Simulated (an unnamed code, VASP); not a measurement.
# Ga2O3 in VASP and in the unnamed code

```
CELL_PARAMETERS angstrom
2.49973 1.44322 4.50032
-2.49973 1.44322 4.50032
0.00000 -2.88643 4.50032
ATOMIC_POSITIONS crystal
Ga 0.85596 0.85596 0.85596
Ga 0.64404 0.64404 0.64404
Ga 0.14404 0.14404 0.14404
Ga 0.35596 0.35596 0.35596
O 0.05260 0.44740 0.75000
O 0.75000 0.05260 0.44740
O 0.44740 0.75000 0.05260
O 0.94740 0.55260 0.25000
O 0.25000 0.94740 0.55260
O 0.55260 0.25000 0.94740
```

Alike in both runs: task relaxation of cell and atoms; functional PBE; k mesh 6 × 6 × 6; occupations gaussian, width 0.02 eV; no spin polarisation.

```csv
,VASP,unnamed code
version,VASP 6.6.1,unnamed code
potentials or method,"VASP PAW PBE potentials, release 64 (Ga_d, O)","scalar-relativistic, plane waves, PAW"
plane-wave cutoff (eV),600,420
valence electrons in the cell,88,88
```

VASP gave:

```
gap on the k mesh at the Fermi level, each at its own relaxed structure (eV)  : 2.36
relaxed volume (Å³/atom)                                                      : 10.10
relaxed length of the cell vector where the two differ most in proportion (Å) : 5.404
```

Which values does the unnamed code return?

gap on the k mesh at the Fermi level, each at its own relaxed structure (eV): 2.40; relaxed volume (Å³/atom): 10.06; relaxed length of the cell vector where the two differ most in proportion (Å): 5.399.

Time and hardware:

- unnamed code: 7 s of wall time on 8 threads of an Intel Xeon 6975P-C (Granite Rapids), started by `dft run input.yaml --threads 8 --pin off --max-ram 24576MiB --backend cpu --events-out ev --progress --plain --runs-dir out`.

Each run was timed once on a shared host, so it is rough. The unnamed code's time covers its whole relaxation, of 8 steps. The unnamed code was a development build. These times show the scale of the cost.
